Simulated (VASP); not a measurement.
CsH: single point with PBE

Crystal: CsH.

```
CELL_PARAMETERS angstrom
0.00000 3.42527 3.42527
3.42527 0.00000 3.42527
3.42527 3.42527 0.00000
ATOMIC_POSITIONS crystal
Cs 0.00000 0.00000 0.00000
H 0.25000 0.25000 0.25000
```

This cell differs from its parent crystal: strain -2.0%.

- Program: VASP 6.6.1
- Task: single point
- Functional: PBE
- Potentials or basis: VASP PAW PBE potentials, release 64 (Cs_sv, H)
- Cutoff: 500 eV
- k mesh: 6 × 6 × 6
- Occupations: fermi-dirac, width 0.02 eV
- Spin: no spin polarisation

| Property | Result |
| --- | --- |
| Pressure | 0.5 GPa |
| Band gap on the k mesh | 2.84 eV (least direct gap 2.88 eV) |

Levels at points of the mesh, in eV from the valence-band top:
```csv
k point,band 1,band 2,band 3,band 4,band 5,band 6,band 7,band 8,band 9,band 10
"(0.00, 0.00, 0.00)",-21.05,-7.70,-7.70,-7.70,-1.11,4.32,5.14,5.14,5.14,6.79
"(0.50, 0.00, 0.00)",-21.02,-8.18,-7.76,-7.76,-0.31,3.76,5.07,5.07,6.54,7.89
"(0.50, 0.50, 0.00)",-21.01,-8.16,-7.85,-7.85,-0.04,2.84,4.44,7.86,7.86,7.95
```

Run time: 19 s on 1 thread of Intel(R) Xeon(R) Processor (Emerald Rapids) (shared host), peak memory 0.21 GiB.

Caveat: the cell differs from its parent crystal (strain -2.0%); the structure was generated, so it needn't be the stable form of CsH; spin-orbit coupling is left out, which moves the levels of the heavy elements. A k mesh can miss the band edges.
